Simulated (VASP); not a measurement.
Crystal: CdH.

```
Cd H
1.0
     2.99820    0.00000    0.00000
    -1.49910    2.59652    0.00000
     0.00000    0.00000    5.93490
Cd H
2 2
Direct
  0.33333 0.66667 0.25000
  0.66667 0.33333 0.75000
  0.00000 0.00000 0.50000
  0.00000 0.00000 0.00000
```

| Property | Result |
| --- | --- |
| Program | VASP 6.6.1 |
| Task | relaxation of cell and atoms |
| Functional | PBE |
| Potentials or basis | VASP PAW PBE potentials, release 64 (Cd, H) |
| Cutoff | 500 eV |
| k mesh | 6 × 6 × 4 |
| Occupations | gaussian, width 0.1 eV |
| Spin | no spin polarisation |

At the start: pressure 14.1 GPa; volume 11.55 Å³/atom.

Question: How do energy, volume and symmetry change on relaxing?

Answer: Over 14 steps the energy falls by 109.1 meV/atom and the volume is 13.55 Å³/atom (+17.3 %); space group P6_3/mmc (No. 194, to 0.1 Å) before and after.

Step by step:
| step | energy change (eV) | largest force (eV/Å) | pressure (GPa) | volume (Å³) |
| --- | --- | --- | --- | --- |
| 1 | 0.0000 | 0.0000 | 14.10 | 46.20 |
| 2 | -0.3270 | 0.0000 | 1.78 | 53.34 |
| 3 | -0.3372 | 0.0000 | -0.49 | 55.53 |
| 4 | -0.3376 | 0.0000 | -0.16 | 55.19 |
| 5 | -0.3449 | 0.0000 | -0.12 | 55.17 |
| 6 | -0.3638 | 0.0000 | 0.00 | 55.09 |
| 7 | -0.3859 | 0.0000 | 0.25 | 54.78 |
| 8 | -0.4334 | 0.0000 | 0.66 | 53.58 |
| 9 | -0.4353 | 0.0000 | 0.49 | 53.74 |
| 10 | -0.4355 | 0.0000 | 0.35 | 53.91 |
| 11 | -0.4357 | 0.0000 | 0.45 | 53.80 |
| 12 | -0.4359 | 0.0000 | 0.39 | 53.85 |
| 13 | -0.4334 | 0.0000 | -0.94 | 55.15 |
| 14 | -0.4364 | 0.0000 | 0.00 | 54.22 |

Final structure:
```
CELL_PARAMETERS angstrom
3.44907 0.00000 0.00000
-1.72453 2.98698 0.00000
0.00000 0.00000 5.26248
ATOMIC_POSITIONS crystal
Cd 0.33333 0.66667 0.25000
Cd 0.66667 0.33333 0.75000
H 0.00000 0.00000 0.50000
H 0.00000 0.00000 0.00000
```

Caveat: the k points lie up to 0.35 Å⁻¹ apart in the final cell, too coarse for converged energies and pressures of a metal; the volume moved by over 15 % at a fixed basis, so the end points are rough.

Timing: the PBE cell relaxation behind this (4 atoms in its input) took 3.1 min on one MPI rank of Intel Xeon 8481C. Launch command: `mpirun -np 1 vasp_std > vasp.out`. The host was shared with other jobs, which can slow a run.
